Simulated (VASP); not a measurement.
Te4O: single point with PBE

Crystal: Te4O.

```
Te O
1.0
     4.94893    0.00000    0.00000
     0.00000    4.94893    0.00000
     0.00000    0.00000    4.94893
Te O
4 1
Direct
  0.00000 0.50000 0.50000
  0.50000 0.50000 0.00000
  0.50000 0.00000 0.50000
  0.00000 0.00000 0.00000
  0.50000 0.50000 0.50000
```

The cell was generated, and may not be a known phase.

```
Program                : VASP 6.6.1
Task                   : single point
Functional             : PBE
Potentials or basis    : VASP PAW PBE potentials, release 64 (Te, O)
Cutoff                 : 520 eV
k mesh                 : 8 × 8 × 8
Occupations            : gaussian, width 0.1 eV
Spin                   : no spin polarisation
Dipole correction      : no
Further INCAR settings : ALGO = Normal; EDIFF = 1e-06; NBANDS = 23
```

* Pressure: -0.2 GPa
* Band gap on the k mesh: zero (bands 15 and 16 overlap by 1.91 eV)

Levels at points of the mesh, in eV from the Fermi level:
```tsv
k point	band 12	band 13	band 14	band 15	band 16	band 17	band 18	band 19
(0.00, 0.00, 0.00)	-1.02	-1.02	-1.02	1.17	1.17	1.17	3.41	3.41
(0.50, 0.00, 0.00)	-1.62	-1.60	-1.60	-1.21	-0.72	0.27	0.27	2.75
(0.50, 0.50, 0.00)	-2.33	-2.33	-2.24	-1.87	0.58	1.14	1.38	1.38
(0.50, 0.50, 0.50)	-3.10	0.68	0.68	1.19	1.19	1.19	1.25	1.25
```

It took 68 s on 1 thread of Intel(R) Xeon(R) Platinum 8488C (Sapphire Rapids) (shared host), peak memory 0.27 GiB.

Caveat: spin-orbit coupling is left out, which moves the levels of the heavy elements.
